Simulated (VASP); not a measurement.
Se:

```xyz
3
Lattice="4.5204 0.0000 0.0000 -2.2602 3.9148 0.0000 0.0000 0.0000 5.0453" Properties=species:S:1:pos:R:3 pbc="T T T"
Se    0.9896    0.0000    1.6818
Se    4.0256    0.8570    3.3635
Se    1.7654    3.0577    0.0000
```

Base run:

* Program: VASP 6.6.1
* Functional: PBE
* Potentials or basis: VASP PAW PBE potentials, release 64 (Se)
* Cutoff: 500 eV
* k mesh: 8 × 8 × 6
* Occupations: fermi-dirac, width 1 eV
* Spin: no spin polarisation

Its results: band gap on the k mesh 1.19 eV (least direct gap 1.29 eV); pressure 5.8 GPa; largest force 1.306 eV/Å.

Question: The run is repeated on the same cell with these changes: occupations from fermi-dirac, width 1 eV to fermi-dirac, width 0.6 eV. What comes out?

Answer: Band gap on the k mesh 1.17 eV (least direct gap 1.26 eV); pressure 2.0 GPa; largest force 0.440 eV/Å.

Caveats: so wide a smearing shifts energies and pressures; the cell stands under pressure (at least some runs); forces of over 1 eV/Å act on the atoms, so gaps and moduli don't describe the material at rest (at least some runs).

A k mesh can miss the band edges.

Cost: of two timed runs behind this (PBE single point; inputs of 3 atoms), the shorter needed 43 s of wall time and the longer 57 s, on one MPI rank of Intel Xeon (Emerald Rapids) or Intel Xeon 8481C. Launch command: `mpirun -np 1 vasp_std > vasp.out`. The hosts were shared with other jobs.
